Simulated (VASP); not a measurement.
# PtSe2 in VASP: further runs

Runs on PtSe2. Level: PBE+D3(BJ). Tasks: single point.

Program: VASP 6.6.1. These are calculated values, not measurements. Logs are shortened: lines on timing, memory, paths and dates and some standing lists are left out, and cuts for length are marked.

## (1) The cell of the first run

The cell holds a slab with vacuum, 3 atoms: a = 3.471 Å, b = 3.471 Å, c = 32.000 Å, α = 90.00°, β = 90.00°, γ = 120.00°.

## (2) Single point, PBE+D3(BJ)

The input, INCAR:

```
SYSTEM = PtSe2
  ALGO = Normal
  DIPOL = 0.5 0.5 0.500
  EDIFF = 1E-6
  ENCUT = 400
  GGA = PE
  GGA_COMPAT = .FALSE.
  IDIPOL = 3
  ISIF = 2
  ISMEAR = 0
  IVDW = 12
  LASPH = .TRUE.
  LCHARG = .FALSE.
  LDIPOL = .TRUE.
  LREAL = .FALSE.
  LWAVE = .FALSE.
  NBANDS = 18
  NELM = 120
  NELMDL = -8
  PREC = Accurate
  SIGMA = 0.1
```

The input, KPOINTS:

```
k-points
0
G
  15 15 1
  0 0 0
```

The input, POSCAR:

```
PtSe2
1.0
    3.4710000000      0.0000000000      0.0000000000
   -1.7355000000      3.0059741765      0.0000000000
    0.0000000000      0.0000000000     32.0000000000
Pt Se
1 2
Direct
    0.0000000000      0.0000000000      0.5000000000
    0.3333333333      0.6666666667      0.5487343750
    0.3333333333      0.6666666667      0.4512656250
```

Potentials or basis: VASP PAW PBE potentials, release 64 (Pt, Se).

Run with:

```sh
$ cat potpaw_PBE.64/Pt/POTCAR potpaw_PBE.64/Se/POTCAR > POTCAR
$ mpirun -np 1 vasp_std > vasp.out
```

OUTCAR:

```text
SYSTEM = PtSe2
   EDIFF = 1E-6
   ENCUT = 400
   GGA = PE
   ISIF = 2
   ISMEAR = 0
   IVDW = 12
   LASPH = .TRUE.
   LREAL = .FALSE.
   NELM = 120
   NELMDL = -8
   PREC = Accurate
 IVDW          = 12

 ion  position               nearest neighbor table
   1  0.000  0.000  0.500-   2 2.54   3 2.54   2 2.54   3 2.54   2 2.54   3 2.54
   2  0.333  0.667  0.549-   1 2.54   1 2.54   1 2.54
   3  0.333  0.667  0.451-   1 2.54   1 2.54   1 2.54

  LATTYP: Found a hexagonal cell.
 ALAT       =     3.4710000000
 C/A-ratio  =     9.2192451743

  Lattice vectors:

 A1 = (   3.4710000000,   0.0000000000,   0.0000000000)
 A2 = (  -1.7355000000,   3.0059741765,   0.0000000000)
 A3 = (   0.0000000000,   0.0000000000,  32.0000000000)

Analysis of symmetry for initial positions (statically):
=====================================================================
 Subroutine PRICEL returns:
 Original cell was already a primitive cell.

 Routine SETGRP: Setting up the symmetry group for a
 hexagonal supercell.

 Subroutine GETGRP returns: Found 12 space group operations
 (whereof 12 operations were pure point group operations)
 out of a pool of 24 trial point group operations.

The static configuration has the point symmetry D_3h.

Analysis of symmetry for dynamics (positions and initial velocities):
=====================================================================
 Subroutine PRICEL returns:
 Original cell was already a primitive cell.

 Routine SETGRP: Setting up the symmetry group for a
 hexagonal supercell.

 Subroutine GETGRP returns: Found 12 space group operations
 (whereof 12 operations were pure point group operations)
 out of a pool of 24 trial point group operations.

The dynamic configuration has the point symmetry D_3h.

 Subroutine INISYM returns: Found 12 space group operations
 (whereof 12 operations are pure point group operations),
 and found     1 'primitive' translations

----------------------------------------------------------------------------------------

                                     Primitive cell

  volume of cell :     333.8796

  direct lattice vectors                    reciprocal lattice vectors
     3.471000000  0.000000000  0.000000000     0.288101412  0.166335428  0.000000000
    -1.735500000  3.005974177  0.000000000     0.000000000  0.332670855  0.000000000
     0.000000000  0.000000000 32.000000000     0.000000000  0.000000000  0.031250000

  length of vectors
     3.471000000  3.471000000 32.000000000     0.332670855  0.332670855  0.031250000

  position of ions in fractional coordinates (direct lattice)
     0.000000000  0.000000000  0.500000000
[... 91 lines left out ...]
   NELECT =      22.0000    total number of electrons
   NUPDOWN=      -1.0000    fix difference up-down
   EMIN   =  10.00;   EMAX   =-10.00  energy-range for DOS
   EFERMI =   0.00;   METHOD = LEGACY
   ISMEAR =     0;   SIGMA  =   0.10  broadening in eV -4-tet -1-fermi 0-gaus
   EFERMI_NEDOS =   21; number of points for ismear=-14 and -15
   IALGO  =     38    algorithm
   IMIX   =      4    mixing-type and parameters
     AMIX     =   0.40;   BMIX     =  1.00
     AMIX_MAG =   1.60;   BMIX_MAG =  1.00
  volume/ion in A,a.u.               =     111.29       751.04
  Fermi-wavevector in a.u.,A,eV,Ry     =   0.661230  1.249543  5.948806  0.437225
  Thomas-Fermi vector in A             =   1.733924
   LORBIT       =      0    0 simple, 1 ext, 2 COOP (PROOUT), +10 PAW based schemes
   GGA     = PE    functional components
   LHFCALC =     F    Hartree Fock is set to
   AEXX    =    0.0000 exact exchange contribution
   IVDW    =    12    specifies the selected vdW correction
   LEPSILON=     F    determine dielectric tensor
   LRPA    =     F    only Hartree local field effects (RPA)
 non-spin polarized calculation
 Gauss-broadening in eV      SIGMA  =   0.10
  energy-cutoff  :      400.00
  volume of cell :      333.88
 maximum number of plane-waves:      6111
 NGX is ok and might be reduce to    24
   NGX = 11   NGY = 11   NGZ =105

 dipolmoment           0.000000      0.000000      0.000000 electrons x Angstroem

 number of electron      22.0000001 magnetization

 dipolmoment           0.000000      0.000000     -0.000000 electrons x Angstroem

 Free energy of the ion-electron system (eV)
  ---------------------------------------------------
  ext. energy  EPLUGINS =         0.00000000
  ---------------------------------------------------
  free energy    TOTEN  =       -12.84767094 eV

  energy without entropy =      -12.84197987  energy(sigma->0) =      -12.84482540

 E-fermi :  -2.6981     XC(G=0):  -2.3755

 val. band max:       -2.7404511371   @ k =   0.2000   0.2000   0.0000
 cond. band min:      -2.6951807819   @ k =   0.2667   0.0000   0.0000
 fundamental gap:      0.0452703552
 Fermi energy:        -2.6981444439

 k-point     1 :       0.0000    0.0000    0.0000
  band No.  band energies     occupation
      1     -17.9248      2.00000
      2     -16.5579      2.00000
      3      -9.3905      2.00000
      4      -7.4421      2.00000
      5      -7.4421      2.00000
      6      -6.9805      2.00000
[... 481 lines left out ...]
      5      -7.9436      2.00000
      6      -7.1768      2.00000
[... 10 lines left out ...]
     17       4.8676      0.00000
     18       5.6184      0.00000

 [... further k-points ...]

------------------------ aborting loop because EDIFF is reached ----------------------------------------

 vacuum level on the upper side and lower side of the slab       (xc-potential included)        -0.088        -0.088

 Edisp (eV)   -0.97755

 E8    (eV) :    -0.4465

  FORCE on cell =-STRESS in cart. coord.  units (eV):
  Direction    XX          YY          ZZ          XY          YZ          ZX
  --------------------------------------------------------------------------------------
  -------------------------------------------------------------------------------------
  Total       1.31659     1.31659     0.15230     0.00000    -0.00000     0.00000
  in kB       6.31790     6.31790     0.73086     0.00000    -0.00000     0.00000
  external pressure =        4.46 kB  Pullay stress =        0.00 kB

 VOLUME and BASIS-vectors are now :
 -----------------------------------------------------------------------------
  energy-cutoff  :      400.00
  volume of cell :      333.88
      direct lattice vectors                 reciprocal lattice vectors
     3.471000000  0.000000000  0.000000000     0.288101412  0.166335428  0.000000000
    -1.735500000  3.005974177  0.000000000     0.000000000  0.332670855  0.000000000
     0.000000000  0.000000000 32.000000000     0.000000000  0.000000000  0.031250000

 POSITION                                       TOTAL-FORCE (eV/Angst)
 -----------------------------------------------------------------------------------
      0.00000      0.00000     16.00000        -0.000000      0.000000      0.000000
     -0.00000      2.00398     17.55950        -0.000000      0.000000      0.058253
     -0.00000      2.00398     14.44050         0.000000      0.000000     -0.058253
 -----------------------------------------------------------------------------------
    total drift:                                0.000000     -0.000000     -0.000000

  FREE ENERGIE OF THE ION-ELECTRON SYSTEM (eV)
  ---------------------------------------------------
  free  energy   TOTEN  =       -13.8252244063 eV

  energy  without entropy=      -13.8195333381  energy(sigma->0) =      -13.82237887

 vacuum level on the upper side and lower side of the slab         1.978         1.978
```

stdout:

```text
POSCAR found type information on POSCAR PtSe
 POSCAR found :  2 types and       3 ions
 scaLAPACK will be used
 LDA part: xc-table for (Slater+PW92), standard interpolation
 POSCAR, INCAR and KPOINTS ok, starting setup
 FFT: planning ... GRIDC
 FFT: planning ... GRID_SOFT
 FFT: planning ... GRID
 WAVECAR not read
 entering main loop
```

It took 3.1 min on 1 thread of Intel Xeon 8481C, shared host; peak memory 0.41 GiB.

Results:

```
Free energy                : -13.8252 eV
Largest force              : 0.058 eV/Å
Band gap on the k mesh     : zero (bands 11 and 12 overlap by 1.05 eV)
Dispersion energy per atom : -0.326 eV
```

Forces on the atoms (eV/Å):
```
Pt   0.000  0.000  0.000
Se   0.000  0.000  0.058
Se   0.000  0.000 -0.058
```

Levels at points of the mesh, in eV from the Fermi level:
| k point | band 7 | band 8 | band 9 | band 10 | band 11 | band 12 | band 13 | band 14 | band 15 | band 16 |
| --- | --- | --- | --- | --- | --- | --- | --- | --- | --- | --- |
| (0.00, 0.00, 0.00) | -4.28 | -2.87 | -2.17 | 0.84 | 0.84 | 1.04 | 1.04 | 3.10 | 4.29 | 4.49 |

Caveat: spin-orbit coupling is left out, which moves the levels of the heavy elements.

## (3) Single point, PBE+D3(BJ)

This run uses another cell than the first one.

INCAR, as its differences from that of step 2:

```diff
@@ -12,5 +12,8 @@
   LASPH = .TRUE.
-  LCHARG = .FALSE.
+  LCHARG = .TRUE.
   LDIPOL = .TRUE.
+  LELF = .TRUE.
   LREAL = .FALSE.
+  LVACPOTAV = .TRUE.
+  LVHAR = .TRUE.
   LWAVE = .FALSE.
```

KPOINTS is that of step 2.

The input, POSCAR:

```
PtSe2
1.0
    3.5660000000      0.0000000000      0.0000000000
   -1.7830000000      3.0882465899      0.0000000000
    0.0000000000      0.0000000000     32.0000000000
Pt Se
1 2
Direct
    0.0000000000      0.0000000000      0.5000000000
    0.3333333333      0.6666666667      0.5479218750
    0.3333333333      0.6666666667      0.4520781250
```

Potentials or basis: VASP PAW PBE potentials, release 64 (Pt, Se).

Run with:

```sh
$ cat potpaw_PBE.64/Pt/POTCAR potpaw_PBE.64/Se/POTCAR > POTCAR
$ mpirun -np 1 vasp_std > vasp.out
```

OUTCAR:

```text
SYSTEM = PtSe2
   EDIFF = 1E-6
   ENCUT = 400
   GGA = PE
   ISIF = 2
   ISMEAR = 0
   IVDW = 12
   LASPH = .TRUE.
   LREAL = .FALSE.
   NELM = 120
   NELMDL = -8
   PREC = Accurate
 IVDW          = 12

 ion  position               nearest neighbor table
   1  0.000  0.000  0.500-   2 2.57   3 2.57   2 2.57   3 2.57   2 2.57   3 2.57
   2  0.333  0.667  0.548-   1 2.57   1 2.57   1 2.57
   3  0.333  0.667  0.452-   1 2.57   1 2.57   1 2.57

  LATTYP: Found a hexagonal cell.
 ALAT       =     3.5660000000
 C/A-ratio  =     8.9736399327

  Lattice vectors:

 A1 = (   3.5660000000,   0.0000000000,   0.0000000000)
 A2 = (  -1.7830000000,   3.0882465899,   0.0000000000)
 A3 = (   0.0000000000,   0.0000000000,  32.0000000000)

Analysis of symmetry for initial positions (statically):
=====================================================================
 Subroutine PRICEL returns:
 Original cell was already a primitive cell.

 Routine SETGRP: Setting up the symmetry group for a
 hexagonal supercell.

 Subroutine GETGRP returns: Found 12 space group operations
 (whereof 12 operations were pure point group operations)
 out of a pool of 24 trial point group operations.

The static configuration has the point symmetry D_3h.

Analysis of symmetry for dynamics (positions and initial velocities):
=====================================================================
 Subroutine PRICEL returns:
 Original cell was already a primitive cell.

 Routine SETGRP: Setting up the symmetry group for a
 hexagonal supercell.

 Subroutine GETGRP returns: Found 12 space group operations
 (whereof 12 operations were pure point group operations)
 out of a pool of 24 trial point group operations.

The dynamic configuration has the point symmetry D_3h.

 Subroutine INISYM returns: Found 12 space group operations
 (whereof 12 operations are pure point group operations),
 and found     1 'primitive' translations

----------------------------------------------------------------------------------------

                                     Primitive cell

  volume of cell :     352.4060

  direct lattice vectors                    reciprocal lattice vectors
     3.566000000  0.000000000  0.000000000     0.280426248  0.161904170  0.000000000
    -1.783000000  3.088246590  0.000000000     0.000000000  0.323808339  0.000000000
     0.000000000  0.000000000 32.000000000     0.000000000  0.000000000  0.031250000

  length of vectors
     3.566000000  3.566000000 32.000000000     0.323808339  0.323808339  0.031250000

  position of ions in fractional coordinates (direct lattice)
     0.000000000  0.000000000  0.500000000
     0.333333333  0.666666667  0.547921875
     0.333333333  0.666666667  0.452078125

  ion indices of the primitive-cell ions
   primitive index   ion index
                 1           1
                 2           2
                 3           3

----------------------------------------------------------------------------------------

 KPOINTS: k-points

Automatic generation of k-mesh.
 Grid dimensions read from file:
 generate k-points for:   15   15    1

 Generating k-lattice:

  Cartesian coordinates                     Fractional coordinates (reciprocal lattice)
[... 41 lines left out ...]
 [... further k-points ...]
   k-points           NKPTS =     27   k-points in BZ     NKDIM =     27   number of bands    NBANDS=     18
   number of dos      NEDOS =    301   number of ions     NIONS =      3
   total plane-waves  NPLWV = 120960
   dimension x,y,z NGX =    24 NGY =   24 NGZ =  210
   dimension x,y,z NGXF=    48 NGYF=   48 NGZF=  420
   ions per type =               1   2
   NGX,Y,Z   is equivalent  to a cutoff of  11.19, 11.19, 10.91 a.u.
   NGXF,Y,Z  is equivalent  to a cutoff of  22.38, 22.38, 21.82 a.u.
 SYSTEM =  PtSe2
   PREC   = accura    normal or accurate (medium, high low for compatibility)
   ISTART =      0    job   : 0-new  1-cont  2-samecut
   ICHARG =      2    charge: 1-file 2-atom 10-const
   ISPIN  =      1    spin polarized calculation?
   LNONCOLLINEAR =      F non collinear calculations
   LSORBIT =      F    spin-orbit coupling
   LASPH  =      T    aspherical Exc in radial PAW
   ENCUT  =  400.0 eV  29.40 Ry    5.42 a.u.   5.82  5.82 52.18*2*pi/ulx,y,z
   NELM   =    120;   NELMIN=  2; NELMDL= -8     # of ELM steps
   EDIFF  = 0.1E-05   stopping-criterion for ELM
   LREAL  =      F    real-space projection
   EDIFFG = 0.1E-04   stopping-criterion for IOM
   NSW    =      0    number of steps for IOM
   IBRION =     -1    ionic relax: 0-MD 1-quasi-New 2-CG
   NFREE  =      0    steps in history (QN), initial steepest desc. (CG)
   ISIF   =      2    stress and relaxation
   ISYM   =      2    0-nonsym 1-usesym 2-fastsym
   POTIM  = 0.5000    time-step for ionic-motion
   TEBEG  =    0.0;   TEEND  =   0.0 temperature during run
   PSTRESS=    0.0 pullay stress
   NELECT =      22.0000    total number of electrons
   NUPDOWN=      -1.0000    fix difference up-down
   EMIN   =  10.00;   EMAX   =-10.00  energy-range for DOS
   EFERMI =   0.00;   METHOD = LEGACY
   ISMEAR =     0;   SIGMA  =   0.10  broadening in eV -4-tet -1-fermi 0-gaus
   EFERMI_NEDOS =   21; number of points for ismear=-14 and -15
   IALGO  =     38    algorithm
   IMIX   =      4    mixing-type and parameters
     AMIX     =   0.40;   BMIX     =  1.00
     AMIX_MAG =   1.60;   BMIX_MAG =  1.00
  volume/ion in A,a.u.               =     117.47       792.72
  Fermi-wavevector in a.u.,A,eV,Ry     =   0.649433  1.227251  5.738444  0.421764
  Thomas-Fermi vector in A             =   1.718388
   LORBIT       =      0    0 simple, 1 ext, 2 COOP (PROOUT), +10 PAW based schemes
   GGA     = PE    functional components
   LHFCALC =     F    Hartree Fock is set to
   AEXX    =    0.0000 exact exchange contribution
   IVDW    =    12    specifies the selected vdW correction
   LEPSILON=     F    determine dielectric tensor
   LRPA    =     F    only Hartree local field effects (RPA)
 non-spin polarized calculation
 Gauss-broadening in eV      SIGMA  =   0.10
  energy-cutoff  :      400.00
  volume of cell :      352.41
 maximum number of plane-waves:      6440
 NGX is ok and might be reduce to    24
   NGX = 11   NGY = 11   NGZ =105

 dipolmoment           0.000000      0.000000      0.000000 electrons x Angstroem

 number of electron      21.9999994 magnetization

 dipolmoment           0.000000      0.000000     -0.000000 electrons x Angstroem

 Free energy of the ion-electron system (eV)
  ---------------------------------------------------
  ext. energy  EPLUGINS =         0.00000000
  ---------------------------------------------------
  free energy    TOTEN  =       -12.92160282 eV

  energy without entropy =      -12.91488289  energy(sigma->0) =      -12.91824285

 E-fermi :  -2.8430     XC(G=0):  -2.3093

 val. band max:       -2.9917146447   @ k =   0.2000   0.1333   0.0000
 cond. band min:      -2.8384930419   @ k =   0.2000   0.2000   0.0000
 fundamental gap:      0.1532216028
 Fermi energy:        -2.8429781992

 k-point     1 :       0.0000    0.0000    0.0000
  band No.  band energies     occupation
      1     -17.8075      2.00000
      2     -16.4223      2.00000
      3      -9.2129      2.00000
      4      -7.5065      2.00000
      5      -7.5065      2.00000
      6      -7.0190      2.00000
[... 481 lines left out ...]
      5      -7.8915      2.00000
      6      -7.0807      2.00000
[... 10 lines left out ...]
     17       4.5689      0.00000
     18       5.2196      0.00000

 [... further k-points ...]

------------------------ aborting loop because EDIFF is reached ----------------------------------------

 vacuum level on the upper side and lower side of the slab       (xc-potential included)        -0.136        -0.136

 Edisp (eV)   -0.92928

 E8    (eV) :    -0.4249

  FORCE on cell =-STRESS in cart. coord.  units (eV):
  Direction    XX          YY          ZZ          XY          YZ          ZX
  --------------------------------------------------------------------------------------
  -------------------------------------------------------------------------------------
  Total      -0.61663    -0.61663    -0.90197     0.00000    -0.00000     0.00000
  in kB      -2.80342    -2.80342    -4.10073     0.00000    -0.00000     0.00000
  external pressure =       -3.24 kB  Pullay stress =        0.00 kB

 VOLUME and BASIS-vectors are now :
 -----------------------------------------------------------------------------
  energy-cutoff  :      400.00
  volume of cell :      352.41
      direct lattice vectors                 reciprocal lattice vectors
     3.566000000  0.000000000  0.000000000     0.280426248  0.161904170  0.000000000
    -1.783000000  3.088246590  0.000000000     0.000000000  0.323808339  0.000000000
     0.000000000  0.000000000 32.000000000     0.000000000  0.000000000  0.031250000

 POSITION                                       TOTAL-FORCE (eV/Angst)
 -----------------------------------------------------------------------------------
      0.00000      0.00000     16.00000         0.000000     -0.000000      0.000000
     -0.00000      2.05883     17.53350         0.000000     -0.000000     -0.284656
     -0.00000      2.05883     14.46650        -0.000000      0.000000      0.284656
 -----------------------------------------------------------------------------------
    total drift:                                0.000000     -0.000000     -0.000000

  FREE ENERGIE OF THE ION-ELECTRON SYSTEM (eV)
  ---------------------------------------------------
  free  energy   TOTEN  =       -13.8508831876 eV

  energy  without entropy=      -13.8441632634  energy(sigma->0) =      -13.84752323

 vacuum level on the upper side and lower side of the slab         1.918         1.918
```

It took 2.9 min on 1 thread of Intel Xeon (Emerald Rapids), shared host; peak memory 0.42 GiB.

Results:

- Free energy: -13.8509 eV
- Largest force: 0.285 eV/Å
- Band gap on the k mesh: zero (bands 11 and 12 overlap by 0.96 eV)
- Dispersion energy per atom: -0.310 eV
- Work function of the upper face: 4.76 eV
- Work function of the lower face: 4.76 eV

Forces in eV/Å, atoms in the order of the input:
```
Pt   0.000  0.000  0.000
Se   0.000  0.000 -0.285
Se   0.000  0.000  0.285
```

Caveat: spin-orbit coupling is left out, which moves the levels of the heavy elements.

(Part 1 of 2 ends here.)

The gap in the log of VASP goes by the Fermi energy; the results here count the filled bands.